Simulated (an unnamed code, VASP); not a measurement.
**Two plane-wave programs on TaN**

```
Ta N
1.0
     2.98782    0.00000    0.00000
    -1.49391    2.58753    0.00000
     0.00000    0.00000   19.51641
Ta N
7 7
Direct
  0.00000 0.00000 0.00234
  0.33333 0.66667 0.14052
  0.66667 0.33333 0.28402
  0.33333 0.66667 0.42829
  0.66667 0.33333 0.57143
  0.00000 0.00000 0.71456
  0.66667 0.33333 0.85884
  0.66667 0.33333 0.07143
  0.00000 0.00000 0.21454
  0.00000 0.00000 0.35595
  0.00000 0.00000 0.49699
  0.33333 0.66667 0.64587
  0.33333 0.66667 0.78691
  0.33333 0.66667 0.92832
```

Alike in both runs: functional PBE; k mesh 12 × 12 × 3; occupations gaussian, width 0.1 eV; no spin polarisation.

The unnamed code relaxed the structure, and its values are those at the end. VASP's run is a single point on that final structure, the one shown.

|  | VASP | unnamed code |
| --- | --- | --- |
| version | VASP 6.6.1 | unnamed code |
| potentials or method | VASP PAW PBE potentials, release 64 (Ta_pv, N) | scalar-relativistic, plane waves, PAW |
| plane-wave cutoff (eV) | 520 | 420 |
| valence electrons in the cell | 112 | 126 |

The unnamed code gave:

| Property | Result |
| --- | --- |
| gap on the k mesh at the Fermi level (eV) | none |
| pressure (GPa) | 0.0 |

**Question.** What did VASP give for the same quantities?

**Answer.** gap on the k mesh at the Fermi level (eV): none; pressure (GPa): 0.8.

A gap of «none» marks a metal or a gap that the smearing closes. VASP's potentials hold 112 valence electrons a cell and the unnamed code's 126, so a difference there can come from the potentials and not from the codes.

Neither program's run includes spin-orbit coupling.

Cost of the runs:

- unnamed code: 15 min of wall time on 1 thread of an Arm Neoverse N1, started by `dft run input.yaml --threads 1 --pin off --max-ram 2560MiB --backend cpu --events-out ev --progress --plain --runs-dir out`.

Each run was timed once on a host shared with other jobs, which can slow it. The unnamed code's time covers its whole relaxation, of 12 steps. The unnamed code was a development build.
